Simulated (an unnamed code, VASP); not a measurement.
**ScB4: VASP beside the unnamed code**

```
Sc B
1.0
     6.06638    0.00000    0.00000
    -3.03319    5.25364    0.00000
     0.00000    0.00000    4.21296
Sc B
2 8
Direct
  0.33333 0.66667 0.00000
  0.66667 0.33333 0.00000
  0.42560 0.85120 0.50000
  0.14880 0.57440 0.50000
  0.42560 0.57440 0.50000
  0.57440 0.14880 0.50000
  0.85120 0.42560 0.50000
  0.57440 0.42560 0.50000
  0.00000 0.00000 0.20483
  0.00000 0.00000 0.79517
```

Alike in both runs: functional PBE; k mesh 6 × 6 × 4; occupations gaussian, width 0.1 eV; no spin polarisation.

The unnamed code relaxed the structure, and its values are those at the end. VASP's run is a single point on that final structure, the one shown.

|  | VASP | unnamed code |
| --- | --- | --- |
| version | VASP 6.6.1 | unnamed code |
| potentials or method | VASP PAW PBE potentials, release 64 (Sc_sv, B) | scalar-relativistic, plane waves, PAW |
| plane-wave cutoff (eV) | 520 | 420 |
| valence electrons in the cell | 46 | 46 |

The unnamed code gave:

```
gap on the k mesh at the Fermi level (eV) : none
pressure (GPa)                            : 0.0
rms of the force components (eV/Å)        : 0.001
```

Problem. Which values does VASP return?

Solution. gap on the k mesh at the Fermi level (eV): none; pressure (GPa): 0.1; rms of the force components (eV/Å): 0.011.

A gap of «none» marks a metal or a gap that the smearing closes.

The k mesh is coarse, so the values compare programs but aren't converged.

Cost of the runs:

|  | VASP | unnamed code |
| --- | --- | --- |
| wall time | not given | 153 s |
| run on | 1 core | 1 thread |
| processor | virtual AMD Turin | Intel Xeon at 2.5 GHz (Skylake/Cascade Lake) |
| launch command | `mpirun -np 1 vasp_std > vasp.out` | `dft run input.yaml --threads 1 --pin off --max-ram 2560MiB --backend cpu --events-out ev --progress --plain --runs-dir out` |

Each time is that of a single run on a host shared with other jobs, which can slow it. The unnamed code's time covers its whole relaxation, of 16 steps. The unnamed code was a development build. These times show the scale of the cost.
